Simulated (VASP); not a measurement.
Set up this calculation in VASP 6.6.1, as the native input.

```
Task                   : single point
Functional             : LDA
Potentials or basis    : VASP PAW LDA potentials, release 64 (Sb, Pd)
Cutoff                 : 520 eV
k mesh                 : 4 × 4 × 4
Occupations            : fermi-dirac, width 0.1 eV
Spin                   : no spin polarisation
Dipole correction      : no
Further INCAR settings : ALGO = Normal; EDIFF = 1e-06; NBANDS = 26
```

The structure of SbPd3 lies in POSCAR:

```
SbPd3
1.0
   -0.0252000000      3.0739100000      3.3442500000
    3.1556400000     -0.0028600000      3.3219100000
    3.1509600000      3.0468900000      0.0018200000
Sb Pd
1 3
Direct
    0.4995600000      0.4978600000      0.5025400000
    0.7447310259      0.7531725607      0.7422266897
    0.2459100000      0.2551300000      0.2491000000
    0.9976200000      0.0051100000      0.9980000000
```

The input as run:

INCAR

```
  ALGO = Normal
  EDIFF = 1E-6
  ENCUT = 520
  ISIF = 2
  ISMEAR = -1
  LASPH = T
  LCHARG = F
  LREAL = F
  LWAVE = F
  NBANDS = 26
  NELM = 100
  PREC = Accurate
  SIGMA = 0.1
```

KPOINTS

```
k-points
0
Gamma
  4 4 4
```

Potentials or basis: VASP PAW LDA potentials, release 64 (Sb, Pd).

The run is started by

```bash
$ cat potpaw_LDA.64/Sb/POTCAR potpaw_LDA.64/Pd/POTCAR > POTCAR
$ mpirun -np 1 vasp_std > vasp.out
```

It gave:

- Pressure: -5.5 GPa
- Largest force: 0.226 eV/Å
- Band gap on the k mesh: zero (an odd number of electrons rules out a gap without spin polarisation)

Caveat: the k points lie up to 0.43 Å⁻¹ apart, too coarse for converged energies and pressures of a metal; spin-orbit coupling is left out, which moves the levels of the heavy elements.

It took 98 s on 1 thread of AMD EPYC 7R43 64-Core Processor (Zen 3), on a shared host, peak memory 0.16 GiB.
